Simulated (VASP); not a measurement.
Crystal: Sr2Br.

```
Sr Br
1.0
     5.20132    0.00000    0.00000
     0.00000    5.20132    0.00000
     0.00000    0.00000    7.48790
Sr Br
4 2
Direct
  0.00000 0.50000 0.20300
  0.00000 0.50000 0.70300
  0.50000 0.00000 0.29700
  0.50000 0.00000 0.79700
  0.00000 0.00000 0.00000
  0.50000 0.50000 0.50000
```

| Property | Result |
| --- | --- |
| Program | VASP 6.6.1 |
| Task | relaxation of cell and atoms |
| Functional | PBE |
| Potentials or basis | VASP PAW PBE potentials, release 64 (Sr_sv, Br) |
| Cutoff | 600 eV |
| k mesh | 4 × 4 × 2 |
| Occupations | gaussian, width 0.1 eV |
| Spin | no spin polarisation |

At the start: pressure 5.0 GPa; volume 33.76 Å³/atom.

Task: Where does the relaxation end?

Result: Over 23 steps the energy falls by 286.0 meV/atom and the volume is 49.97 Å³/atom (+48.0 %); space group P4_2/nmc (No. 137, to 0.1 Å) before and after.

Step by step:
```
step  energy change (eV)  largest force (eV/Å)  pressure (GPa)  volume (Å³)
   1              0.0000                0.0207            5.04       202.58
   2             -0.6944                0.2821            1.94       235.36
   3             -0.7930                0.3638           -1.05       294.81
   4             -0.8853                0.3527           -0.10       270.02
   5             -0.8857                0.3510           -0.01       268.20
   6             -0.9284                0.3565           -0.06       269.75
   7             -1.0348                0.3439           -0.18       274.22
   8             -1.0087                0.2301           -0.21       282.22
   9             -1.0671                0.3109           -0.21       277.59
  10             -1.1151                0.3138           -0.12       276.55
  11             -1.2564                0.2940            0.15       273.42
  12             -1.4603                0.1254            0.93       267.17
  13             -1.0630                0.5012            3.81       254.76
  14             -1.4845                0.0311            1.30       265.05
  15             -1.5222                0.0122            1.23       267.26
  16             -1.6060                0.0539            1.08       273.87
  17             -1.6352                0.2190            0.93       287.09
  18             -1.6454                0.1683            0.96       283.07
  19             -1.6783                0.1213            0.59       288.48
  20             -1.7025                0.0275           -0.12       300.58
  21             -1.7029                0.0367           -0.05       299.31
  22             -1.7075                0.0355           -0.06       299.45
  23             -1.7163                0.0325           -0.05       299.80
```

Final structure:
```
Sr Br
1.0
     5.86308    0.00000    0.00000
     0.00000    5.86308    0.00000
     0.00000    0.00000    8.72125
Sr Br
4 2
Direct
  0.00000 0.50000 0.11331
  0.00000 0.50000 0.61331
  0.50000 0.00000 0.38669
  0.50000 0.00000 0.88669
  0.00000 0.00000 0.00000
  0.50000 0.50000 0.50000
```

Caveat: the k points lie up to 0.36 Å⁻¹ apart in the final cell, too coarse for converged energies and pressures of a metal; the volume moved by over 15 % at a fixed basis, so the end points are rough.

The PBE cell relaxation behind this (6 atoms in its input) took 65 min on one MPI rank of Intel Xeon 8259CL. The command was `mpirun -np 1 vasp_std > vasp.out`. The host was shared with other jobs.
